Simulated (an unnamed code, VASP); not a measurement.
## NaIr: VASP beside the unnamed code

The input INCAR:

```
ALGO = Normal
EDIFF = 1E-6
EDIFFG = -0.04
ENCUT = 600
GGA = PE
IBRION = 2
ISIF = 3
ISMEAR = 0
LASPH = True
LCHARG = False
LREAL = False
LWAVE = False
NELM = 100
NSW = 90
PREC = Accurate
SIGMA = 0.1
```

KPOINTS

```
k-points
0
Gamma
  6 6 4
```

The input POSCAR:

```
NaIr
1.0
    1.8469633800     -2.6120006600      0.0000000000
    1.8469633800      2.6120006600      0.0000000000
    0.0000000000      0.0000000000      5.2240013200
Na Ir
1 1
Direct
    0.0000000000      0.0000000000      0.0000000000
    0.5000000000      0.5000000000      0.5000000000
```

Input for the unnamed code:

```yaml
crystal:
  lattice:
    - [1.84696338, -2.61200066, 0.0]
    - [1.84696338, 2.61200066, 0.0]
    - [0.0, 0.0, 5.22400132]
  atoms:
    - { symbol: Na, position: [0.0, 0.0, 0.0] }
    - { symbol: Ir, position: [0.5, 0.5, 0.5] }
basis:
  ecutwfc: 420
kpoints:
  mp_grid: { grid: [6, 6, 4] }
hamiltonian:
  xc: pbe
scf:
  occupations: { method: gaussian, width: 0.1 }
  lower_state_search: "off"
output:
  forces: true
  stress: true
  eigenvalues: true
relax:
  adjacent_minimum: "off"
  f_tol: 0.04
  max_steps: 70
  cell: { stress_tol: 0.4 }
```

Alike in both runs: task relaxation of cell and atoms; functional PBE; k mesh 6 × 6 × 4; occupations gaussian, width 0.1 eV; no spin polarisation.

|  | VASP | unnamed code |
| --- | --- | --- |
| version | VASP 6.6.1 | unnamed code |
| potentials or method | VASP PAW PBE potentials, release 64 (Na_pv, Ir) | scalar-relativistic, plane waves, PAW |
| plane-wave cutoff (eV) | 600 | 420 |
| valence electrons in the cell | 16 | 26 |

|  | VASP | unnamed code | unnamed code less VASP |
| --- | --- | --- | --- |
| gap on the k mesh at the Fermi level, each at its own relaxed structure (eV) | none | none | - |
| relaxed volume (Å³/atom) | 16.45 | 16.44 | -0.011 |
| relaxed length of the cell vector where the two differ most in proportion (Å) | 5.102 | 5.104 | +0.0024 |

A gap of «none» marks a metal or a gap that the smearing closes. VASP's potentials hold 16 valence electrons a cell and the unnamed code's 26, so a difference there can come from the potentials and not from the codes.

Neither program's run includes spin-orbit coupling. Noted on VASP's run: the volume moved by over 15 %.

Time and hardware:

|  | VASP | unnamed code |
| --- | --- | --- |
| wall time | not given | 14 s |
| run on | 1 core | 1 thread |
| processor | Intel Xeon Platinum 8488C (Sapphire Rapids) | Arm Neoverse V2 |
| launch command | `mpirun -np 1 vasp_std > vasp.out` | `dft run input.yaml --threads 1 --pin off --max-ram 2048MiB --backend cpu --events-out ev --progress --plain --runs-dir out` |

Each time is that of a single run on a host shared with other jobs, which can slow it. The unnamed code's time covers its whole relaxation, of 9 steps. The unnamed code was a development build.
